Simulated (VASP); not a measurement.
Here is a VASP 6.6.1 calculation.

Contents of INCAR:

```
PREC = Accurate
ENCUT = 520
EDIFF = 1E-6
ISMEAR = -1
SIGMA = 0.1
LREAL = False
LASPH = True
NELM = 100
ALGO = Normal
ISIF = 2
LWAVE = False
LCHARG = False
GGA = PE
NBANDS = 12
```

KPOINTS

```
regular mesh
0
Gamma
  15 15 15
```

File POSCAR:

```
Cr
1.0
    0.0000000000      1.8122410358      1.8122410358
    1.8122410358      0.0000000000      1.8122410358
    1.8122410358      1.8122410358      0.0000000000
Cr
1
Direct
    0.0000000000      0.0000000000      0.0000000000
```

Potentials or basis: VASP PAW PBE potentials, release 64 (Cr_pv).

Command:

```console
$ cat potpaw_PBE.64/Cr_pv/POTCAR > POTCAR
$ mpirun -np 1 vasp_std > vasp.out
```

Question: What does it give for the band gap on the k mesh?

Answer: Zero (band 6 reaches 12.78 eV, above the bottom of band 7 at 9.88 eV).

Question: Predict the pressure.

Answer: -0.5 GPa.

Caveat: the run has no spin polarisation. Spin polarisation is off, so any magnetic state and its effect on volume and gap are missing.

The PBE single point behind this took 11 s on one MPI rank of Intel Xeon 6975P-C. The host was shared with other jobs, which can slow a run.
